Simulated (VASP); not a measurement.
Set up this calculation in VASP 6.6.1, as the native input.

- Task: single point
- Functional: PBE
- Potentials or basis: VASP PAW PBE potentials, release 64 (Si, P)
- Cutoff: 500 eV
- k mesh: 4 × 4 × 3
- Occupations: gaussian, width 0.2 eV
- Spin: no spin polarisation
- Dipole correction: no
- Further INCAR settings: ALGO = Normal; EDIFF = 1e-06; NBANDS = 24

The structure of SiP5 lies in POSCAR:

```
SiP5
1.0
    4.9995430370     -0.0000000028      0.0000000000
   -2.4997715161      4.3297312788      0.0000000000
    0.0000000000      0.0000000000      6.9852186082
Si P
1 5
Direct
    0.0000000000      0.0000000000      0.0000000000
    0.5000000000      0.0000000000      0.0000000000
    0.0000000000      0.5000000000      0.0000000000
    0.5000000000      0.5000000000      0.0000000000
    0.0000000000      0.0000000000      0.6392060973
    0.0000000000      0.0000000000      0.3607939027
```

The cell was generated, and may not be a known phase.

The input as run:

INCAR

```
PREC = Accurate ; ENCUT = 500
EDIFF = 1E-6 ; ISMEAR = 0
SIGMA = 0.2 ; LREAL = F
LASPH = T ; NELM = 120
ALGO = Normal ; ISIF = 2
LWAVE = F ; LCHARG = F
GGA = PE ; NBANDS = 24
GGA_COMPAT = F
```

KPOINTS

```
regular mesh
0
Gamma
  4 4 3
```

Potentials or basis: VASP PAW PBE potentials, release 64 (Si, P).

Command:

```console
$ cat potpaw_PBE.64/Si/POTCAR potpaw_PBE.64/P/POTCAR > POTCAR
$ mpirun -np 1 vasp_std > vasp.out
```

It gave:

| Quantity | Value |
| --- | --- |
| Pressure | 0.0 GPa |
| Largest force | 0.050 eV/Å |
| Band gap on the k mesh | zero (an odd number of electrons rules out a gap without spin polarisation) |

Caveat: the k points lie up to 0.36 Å⁻¹ apart, too coarse for converged energies and pressures of a metal; an odd number of electrons without spin polarisation forces a metal; a magnetic or distorted state may lie lower.

Run time: 28 s on 1 thread of Intel Xeon 8481C (shared host), peak memory 0.24 GiB.
